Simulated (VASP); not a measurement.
Li2RuAuC6N6, 16 atoms in the cell. Symmetry: Fm-3m, No. 225, cubic system. Conventional cell: a = 10.950 Å, b = 10.950 Å, c = 10.950 Å, α = 90.00°, β = 90.00°, γ = 90.00°. Li (site symmetry -43m) has 12 N at 3.90 Å and 12 C at 3.94 Å and 4 Ru at 4.74 Å and 4 Au at 4.74 Å within 5.1 Å. Within 2.7 Å of Ru (site symmetry m-3m) lie 6 C at 2.01 Å. Within 1.6 Å of C (site symmetry 4mm) lie 1 N at 1.18 Å. Au (site symmetry m-3m) has 6 N at 2.29 Å within 3.0 Å. N (site symmetry 4mm) has 1 C at 1.18 Å within 1.6 Å. 

```yaml
Program: VASP 6.6.1
Task: single point
Functional: PBE
Potentials_or_basis: VASP PAW PBE potentials, release 64 (Li_sv, Ru_pv, C, Au, N)
Cutoff: 520 eV
k_mesh: 4 × 4 × 4
Occupations: gaussian, width 0.1 eV
Spin: collinear spin, ferromagnetic start
Starting_moments: "[0.0, 0.0, 1.0, 0.0, 0.0, 0.0, 0.0, 0.0, 0.0, 0.0, 0.0, 0.0, 0.0, 0.0, 0.0, 0.0] μB"
Dipole_correction: no
Further_INCAR_settings: LREAL = Auto; ALGO = Normal; EDIFF = 1e-07; NBANDS = 60
```

Potentials or basis: VASP PAW PBE potentials, release 64 (Li_sv, Ru_pv, C, Au, N).

Command:

```bash
$ cat potpaw_PBE.64/Li_sv/POTCAR potpaw_PBE.64/Ru_pv/POTCAR potpaw_PBE.64/C/POTCAR potpaw_PBE.64/Au/POTCAR potpaw_PBE.64/N/POTCAR > POTCAR
$ mpirun -np 1 vasp_std > vasp.out
```

Hardware: 1 thread of Intel(R) Xeon(R) 6975P-C (Granite Rapids), with other jobs on the host.

Problem. Estimate the wall time of this run.

Solution. Wall time 7 min on 1 thread of Intel(R) Xeon(R) 6975P-C (Granite Rapids) (shared host), peak memory 0.78 GiB. Counts: scf iterations 21, k points 8.
